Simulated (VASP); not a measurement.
# CoSn (P6/mmm) in VASP: notebook, part 2 of 2

VASP 6.6.1.

## Step 3: Single point, PBE (biaxial strain in the a-b plane: -2.0 %)

The input, INCAR:

```
  PREC = Accurate
  ENCUT = 520
  EDIFF = 1E-6
  ISMEAR = 0
  SIGMA = 0.1
  LREAL = F
  LASPH = T
  NELM = 80
  ALGO = Fast
  ISIF = 2
  LWAVE = F
  LCHARG = F
  GGA = PE
  NBANDS = 44
```

The input, KPOINTS:

```
Automatic mesh
0
Gamma
  12 12 8
```

The input, POSCAR:

```
CoSn
1.0
    5.1906533012      0.0000000000      0.0000000000
   -2.5953266506      4.4952376211      0.0000000000
    0.0000000000      0.0000000000      4.2810511286
Co Sn
3 3
Direct
    0.0000000000      0.5000000000      0.0000000000
    0.5000000000      0.5000000000      0.0000000000
    0.5000000000      0.0000000000      0.0000000000
    0.6666666667      0.3333333333      0.5000000000
    0.3333333333      0.6666666667      0.5000000000
    0.0000000000      0.0000000000      0.0000000000
```

Potentials or basis: VASP PAW PBE potentials, release 64 (Co, Sn_d).

On the command line:

```
$ cat potpaw_PBE.64/Co/POTCAR potpaw_PBE.64/Sn_d/POTCAR > POTCAR
$ mpirun -np 1 vasp_std > vasp.out
```

OUTCAR:

```text
PREC = Accurate
   ENCUT = 520
   EDIFF = 1E-6
   ISMEAR = 0
   LREAL = F
   LASPH = T
   NELM = 80
   ISIF = 2
   GGA = PE

 ion  position               nearest neighbor table
   1  0.000  0.500  0.000-   2 2.60   2 2.60   6 2.60   6 2.60   3 2.60   3 2.60   5 2.61   5 2.61
                             4 2.61   4 2.61
   2  0.500  0.500  0.000-   1 2.60   1 2.60   6 2.60   3 2.60   3 2.60   6 2.60   5 2.61   5 2.61
                             4 2.61   4 2.61
   3  0.500  0.000  0.000-   6 2.60   6 2.60   1 2.60   2 2.60   2 2.60   1 2.60   5 2.61   5 2.61
                             4 2.61   4 2.61
[... 1344 lines left out ...]
  Total        3.8670912      3.8670912     -0.3526965      0.0000000      0.0000000      0.0000000
  in kB       62.0254483     62.0254483     -5.6570054      0.0000000      0.0000000      0.0000000
  external PRESSURE =      39.4646304 kB  Pullay stress =       0.0000000 kB

 VOLUME and BASIS-vectors are now :
 -----------------------------------------------------------------------------
  energy-cutoff  :      520.00
  volume of cell :       99.89
      direct lattice vectors                 reciprocal lattice vectors
     5.190653301  0.000000000  0.000000000     0.192653977  0.111228825  0.000000000
    -2.595326651  4.495237621  0.000000000     0.000000000  0.222457651  0.000000000
     0.000000000  0.000000000  4.281051129     0.000000000  0.000000000  0.233587493

 POSITION                                       TOTAL-FORCE (eV/Angst)
 -----------------------------------------------------------------------------------
     -1.29766      2.24762      0.00000         0.000000      0.000000      0.000000
      1.29766      2.24762      0.00000         0.000000      0.000000      0.000000
      2.59533      0.00000      0.00000        -0.000000      0.000000      0.000000
      2.59533      1.49841      2.14053         0.000000     -0.000000      0.000000
     -0.00000      2.99683      2.14053        -0.000000      0.000000      0.000000
      0.00000      0.00000      0.00000        -0.000000      0.000000      0.000000
 -----------------------------------------------------------------------------------
    total drift:                               -0.000000      0.000000     -0.000000

  FREE ENERGIE OF THE ION-ELECTRON SYSTEM (eV)
  ---------------------------------------------------
  free  energy   TOTEN  =       -33.1806095844 eV

  energy  without entropy=      -33.1619256847  energy(sigma->0) =      -33.17126763
```

It took 3.4 min on 1 thread of Intel Xeon 6975P-C (Granite Rapids), shared host; peak memory 0.45 GiB.

Results:

| Quantity | Value |
| --- | --- |
| Free energy | -33.1806 eV |
| Pressure | 3.9 GPa |
| Band gap on the k mesh | zero (an odd number of electrons rules out a gap without spin polarisation) |

Stress tensor (GPa, compression positive):
```
 6.20  0.00  0.00
 0.00  6.20  0.00
 0.00  0.00 -0.57
```

Caveat: the cell differs from its parent crystal (biaxial strain in the a-b plane: -2.0 %); the cell stands under pressure; spin-orbit coupling is left out, which moves the levels of the heavy elements; the run has no spin polarisation. Spin polarisation is off, so any magnetic state and its effect on volume and gap are missing.

## Step 4: Single point, PBE (16.62 Å³/atom)

The input, INCAR:

```
SYSTEM = CoSn
ALGO     = Fast           ! electronic algorithm
EDIFF    = 1E-6           ! SCF threshold, eV
ENCUT    = 520            ! plane-wave cutoff, eV
GGA      = PE             ! functional
ISIF     = 2              ! what is computed and relaxed
ISMEAR   = 0              ! smearing method
LASPH    = .TRUE.         ! aspherical terms in the spheres
LCHARG   = .FALSE.        ! write CHGCAR
LREAL    = .FALSE.        ! projectors in reciprocal space
LWAVE    = .FALSE.        ! write WAVECAR
NBANDS   = 44             ! bands
NELM     = 80             ! most SCF steps
PREC     = Accurate       ! precision mode
SIGMA    = 0.1            ! smearing width, eV
```

The input, KPOINTS:

```
k-points
0
G
  12 12 8
  0 0 0
```

POSCAR: that of step 3 with these lines changed.

```diff
@@ -2,5 +2,5 @@
 1.0
-    5.1906533012      0.0000000000      0.0000000000
-   -2.5953266506      4.4952376211      0.0000000000
-    0.0000000000      0.0000000000      4.2810511286
+    5.2430804842      0.0000000000      0.0000000000
+   -2.6215402421      4.5406408934      0.0000000000
+    0.0000000000      0.0000000000      4.1875545770
 Co Sn
```

On the command line:

```
$ cat potpaw_PBE.64/Co/POTCAR potpaw_PBE.64/Sn_d/POTCAR > POTCAR
$ mpirun -np 1 vasp_std > vasp.out
```

Run time: 11 min. Hardware: 1 thread of Intel Xeon 8259CL, shared host; peak memory 0.45 GiB.

It converged, with:

* Free energy: -33.2216 eV
* Pressure: 4.0 GPa
* Band gap on the k mesh: zero (an odd number of electrons rules out a gap without spin polarisation)

Levels at points of the mesh, in eV from the Fermi level:
| k point | band 30 | band 31 | band 32 | band 33 | band 34 | band 35 | band 36 | band 37 | band 38 | band 39 |
| --- | --- | --- | --- | --- | --- | --- | --- | --- | --- | --- |
| (0.00, 0.00, 0.00) | -0.45 | -0.43 | -0.43 | -0.40 | -0.40 | 0.54 | 0.67 | 1.42 | 1.42 | 3.00 |
| (0.50, 0.00, 0.00) | -0.95 | -0.64 | -0.41 | -0.41 | 0.75 | 1.05 | 1.75 | 1.84 | 2.62 | 3.41 |
| (0.00, 0.00, 0.50) | -0.93 | -0.93 | -0.50 | -0.49 | -0.49 | -0.39 | -0.39 | -0.14 | 0.54 | 1.35 |
| (0.50, 0.00, 0.50) | -1.22 | -0.95 | -0.69 | -0.49 | -0.43 | -0.39 | -0.12 | 0.45 | 1.30 | 4.08 |

Caveat: the cell stands under pressure; spin-orbit coupling is left out, which moves the levels of the heavy elements; the run has no spin polarisation.

## Step 5: The runs side by side

| cell | further INCAR settings | gap on the mesh (eV) | pressure (GPa) |
| --- | --- | --- | --- |
| a = 5.191, b = 5.191, c = 4.274 Å, angles 90.0, 90.0, 120.0°, 6 atoms | ALGO = Fast; EDIFF = 1e-07; NBANDS = 44 | none | 4.2 |
| a = 5.191, b = 5.191, c = 4.281 Å, angles 90.0, 90.0, 120.0°, 6 atoms | ALGO = Fast; EDIFF = 1e-06; NBANDS = 44 | none | 3.9 |
| a = 5.243, b = 5.243, c = 4.188 Å, angles 90.0, 90.0, 120.0°, 6 atoms | ALGO = Fast; EDIFF = 1e-06; NBANDS = 44 | none | 4.0 |

Alike in all rows: task single point; level PBE; potentials or basis VASP PAW PBE potentials, release 64 (Co, Sn_d); no spin polarisation; k mesh 12 × 12 × 8; cutoff (eV) 520; smearing gaussian 0.1 eV.

Caveats: the cell stands under pressure; spin-orbit coupling is left out, which moves the levels of the heavy elements; the run has no spin polarisation.

Absolute energies hang on the potentials; compare differences alone.
